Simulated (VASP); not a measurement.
# Ga3P3 in VASP: notebook

Ga3P3 is run at these levels: PBE; tasks: single point.

Program: VASP 6.6.1. These are calculated values, not measurements. Logs are shortened: lines on timing, memory, paths and dates and some standing lists are left out, and cuts for length are marked.

## (1) The cell of the first run

The cell holds a cluster in a box, 6 atoms: a = 12.400 Å, b = 13.300 Å, c = 9.900 Å, α = 90.00°, β = 90.00°, γ = 90.00°.

## (2) Single point, PBE, collinear spin, ferromagnetic start

Input file INCAR:

```
PREC     = Accurate       # precision mode
ENCUT    = 520            # plane-wave cutoff, eV
EDIFF    = 1E-7           # SCF threshold, eV
ISMEAR   = 0              # smearing method
SIGMA    = 0.05           # smearing width, eV
LREAL    = F              # projectors in reciprocal space
LASPH    = T              # aspherical terms in the spheres
NELM     = 150            # most SCF steps
ALGO     = Normal         # electronic algorithm
ISIF     = 2              # what is computed and relaxed
LWAVE    = F              # write WAVECAR
LCHARG   = T              # write CHGCAR
ISPIN    = 2              # spin polarisation
MAGMOM   = 0.4 0.4 0.4 0.4 0.4 0.4 # initial moments
LORBIT   = 11             # projections on sites
GGA      = PE             # functional
LELF     = T              # ELF
LVHAR    = T            
NBANDS   = 40             # bands
```

Input file KPOINTS:

```
Automatic mesh
0
Gamma
  1 1 1
```

Input file POSCAR:

```
GaP
1.0
   12.4000000000      0.0000000000      0.0000000000
    0.0000000000     13.3000000000      0.0000000000
    0.0000000000      0.0000000000      9.9000000000
Ga P
3 3
Direct
    0.3928052074      0.4418558565      0.4973948609
    0.6162680119      0.4437511717      0.4861077613
    0.5040868529      0.6225264936      0.5142178235
    0.5056307485      0.3112737031      0.5067660306
    0.3268702940      0.5977574019      0.4860170555
    0.6825008335      0.5992936899      0.5084082249
```

Potentials or basis: VASP PAW PBE potentials, release 64 (Ga_d, P).

Run with:

```sh
$ cat potpaw_PBE.64/Ga_d/POTCAR potpaw_PBE.64/P/POTCAR > POTCAR
$ mpirun -np 1 vasp_gam > vasp.out
```

OUTCAR:

```text
PREC = Accurate
   ENCUT = 520
   EDIFF = 1E-7
   ISMEAR = 0
   LREAL = F
   LASPH = T
   NELM = 150
   ISIF = 2
   ISPIN = 2
   LORBIT = 11
   GGA = PE

 ion  position               nearest neighbor table
   1  0.393  0.442  0.497-   5 2.23   4 2.23   2 2.77   3 2.78
   2  0.616  0.444  0.486-   6 2.24   4 2.24   3 2.77   1 2.77
   3  0.504  0.623  0.514-   6 2.23   5 2.24   2 2.77   1 2.78
   4  0.506  0.311  0.507-   1 2.23   2 2.24
   5  0.327  0.598  0.486-   1 2.23   3 2.24
   6  0.683  0.599  0.508-   3 2.23   2 2.24

  LATTYP: Found a simple orthorhombic cell.
 ALAT       =     9.9000000000
 B/A-ratio  =     1.2525252525
 C/A-ratio  =     1.3434343434

  Lattice vectors:

 A1 = (   0.0000000000,   0.0000000000,   9.9000000000)
 A2 = (  12.4000000000,   0.0000000000,   0.0000000000)
 A3 = (   0.0000000000,  13.3000000000,   0.0000000000)

Analysis of symmetry for initial positions (statically):
=====================================================================
 Subroutine PRICEL returns:
 Original cell was already a primitive cell.

 Routine SETGRP: Setting up the symmetry group for a
 simple orthorhombic supercell.

 Subroutine GETGRP returns: Found  1 space group operations
 (whereof  1 operations were pure point group operations)
 out of a pool of  8 trial point group operations.

The static configuration has the point symmetry C_1 .

Analysis of symmetry for dynamics (positions and initial velocities):
=====================================================================
 Subroutine PRICEL returns:
 Original cell was already a primitive cell.

 Routine SETGRP: Setting up the symmetry group for a
 simple orthorhombic supercell.

 Subroutine GETGRP returns: Found  1 space group operations
 (whereof  1 operations were pure point group operations)
 out of a pool of  8 trial point group operations.

The dynamic configuration has the point symmetry C_1 .

Analysis of structural, dynamic, and magnetic symmetry:
=====================================================================
 Subroutine PRICEL returns:
 Original cell was already a primitive cell.

 Routine SETGRP: Setting up the symmetry group for a
 simple orthorhombic supercell.

 Subroutine GETGRP returns: Found  1 space group operations
 (whereof  1 operations were pure point group operations)
 out of a pool of  8 trial point group operations.
[... 116 lines left out ...]
 spin polarized calculation
 Gauss-broadening in eV      SIGMA  =   0.05
  energy-cutoff  :      520.00
  volume of cell :     1632.71
 maximum number of plane-waves:     21982
 NGX is ok and might be reduce to    96
   NGX = 47   NGY = 49   NGZ = 37

 number of electron      54.0000009 magnetization      -0.0000117

 number of electron      54.0000009 magnetization       0.0000110

 Free energy of the ion-electron system (eV)
  ---------------------------------------------------
  ext. energy  EPLUGINS =         0.00000000
  ---------------------------------------------------
  free energy    TOTEN  =       -21.14172094 eV

  energy without entropy =      -21.14172094  energy(sigma->0) =      -21.14172094

 E-fermi :  -4.3804     XC(G=0):  -1.5539

 val. band max:       -4.6456636134   @ k =   0.0000   0.0000   0.0000
 cond. band min:      -3.9790283038   @ k =   0.0000   0.0000   0.0000
 fundamental gap:      0.6666353097
 Fermi energy:        -4.3803580255

 spin component 1

 k-point     1 :       0.0000    0.0000    0.0000
  band No.  band energies     occupation
      1     -19.5781      1.00000
      2     -19.4591      1.00000
      3     -19.4572      1.00000
      4     -19.4543      1.00000
      5     -19.4172      1.00000
      6     -19.3713      1.00000
[... 31 lines left out ...]
     38       0.7640      0.00000
     39       0.9346      0.00000
 Fermi energy:        -4.3803580255

 spin component 2

 k-point     1 :       0.0000    0.0000    0.0000
  band No.  band energies     occupation
      1     -19.5781      1.00000
      2     -19.4591      1.00000
      3     -19.4572      1.00000
      4     -19.4543      1.00000
      5     -19.4172      1.00000
      6     -19.3713      1.00000
[... 31 lines left out ...]
     38       0.7643      0.00000
     39       0.9352      0.00000
 [bands above 39 left out]

------------------------ aborting loop because EDIFF is reached ----------------------------------------

  FORCE on cell =-STRESS in cart. coord.  units (eV):
  Direction    XX          YY          ZZ          XY          YZ          ZX
  --------------------------------------------------------------------------------------
  -------------------------------------------------------------------------------------
  Total        0.0092397     -0.1146119      0.0335046      0.0977408      0.0088831     -0.0026045
  in kB        0.0090669     -0.1124687      0.0328781      0.0959131      0.0087170     -0.0025558
  external PRESSURE =      -0.0235079 kB  Pullay stress =       0.0000000 kB

 VOLUME and BASIS-vectors are now :
 -----------------------------------------------------------------------------
  energy-cutoff  :      520.00
  volume of cell :     1632.71
      direct lattice vectors                 reciprocal lattice vectors
    12.400000000  0.000000000  0.000000000     0.080645161  0.000000000  0.000000000
     0.000000000 13.300000000  0.000000000     0.000000000  0.075187970  0.000000000
     0.000000000  0.000000000  9.900000000     0.000000000  0.000000000  0.101010101

 POSITION                                       TOTAL-FORCE (eV/Angst)
 -----------------------------------------------------------------------------------
      4.87078      5.87668      4.92421        -0.007443     -0.026557      0.015379
      7.64172      5.90189      4.81247         0.011043     -0.000958      0.007870
      6.25068      8.27960      5.09076         0.024687      0.003145      0.018290
      6.26982      4.13994      5.01698        -0.025015      0.040534     -0.013616
      4.05319      7.95017      4.81157         0.010537     -0.022024     -0.016193
      8.46301      7.97061      5.03324        -0.013809      0.005860     -0.011730
 -----------------------------------------------------------------------------------
    total drift:                               -0.000450     -0.000037     -0.001259

  FREE ENERGIE OF THE ION-ELECTRON SYSTEM (eV)
  ---------------------------------------------------
  free  energy   TOTEN  =       -21.1417209386 eV

  energy  without entropy=      -21.1417209386  energy(sigma->0) =      -21.14172094

 total charge

# of ion       s       p       d       tot
------------------------------------------
    1        0.974   0.706   9.977  11.657
    2        0.978   0.693   9.977  11.648
    3        0.976   0.697   9.977  11.651
    4        1.092   1.375   0.000   2.467
    5        1.092   1.375   0.000   2.467
    6        1.092   1.376   0.000   2.467
--------------------------------------------------
tot          6.204   6.222  29.932  42.357

 magnetization (x)

# of ion       s       p       d       tot
------------------------------------------
    1       -0.000   0.000  -0.000  -0.000
    2       -0.000  -0.000  -0.000  -0.000
    3       -0.000  -0.000  -0.000  -0.000
    4       -0.000  -0.000   0.000  -0.000
    5       -0.000  -0.000   0.000  -0.000
    6       -0.000  -0.000   0.000  -0.000
--------------------------------------------------
tot         -0.000  -0.000  -0.000  -0.000
```

stdout:

```text
POSCAR found type information on POSCAR GaP
 POSCAR found :  2 types and       6 ions
 scaLAPACK will be used
 LDA part: xc-table for (Slater+PW92), standard interpolation
 POSCAR, INCAR and KPOINTS ok, starting setup
 FFT: planning ... GRIDC
 FFT: planning ... GRID_SOFT
 FFT: planning ... GRID
 WAVECAR not read
 entering main loop
```

It took 6.3 min on 1 thread of Intel Xeon Platinum 8488C (Sapphire Rapids), shared host; peak memory 1.7 GiB.

What came out:

```
Free energy                                           : -21.1417 eV
Largest force                                         : 0.050 eV/Å
Gap between the frontier levels                       : 0.67 eV
Net moment                                            : 0.00 μB per cell
Valence electrons inside the program's atomic spheres : Ga 11.66, 11.65; P 2.47
```

Forces in eV/Å, atoms in the order of the input:
```
Ga  -0.007 -0.027  0.015
Ga   0.011 -0.001  0.008
Ga   0.025  0.003  0.018
P   -0.025  0.041 -0.014
P    0.011 -0.022 -0.016
P   -0.014  0.006 -0.012
```

[end of part 1 of 2]
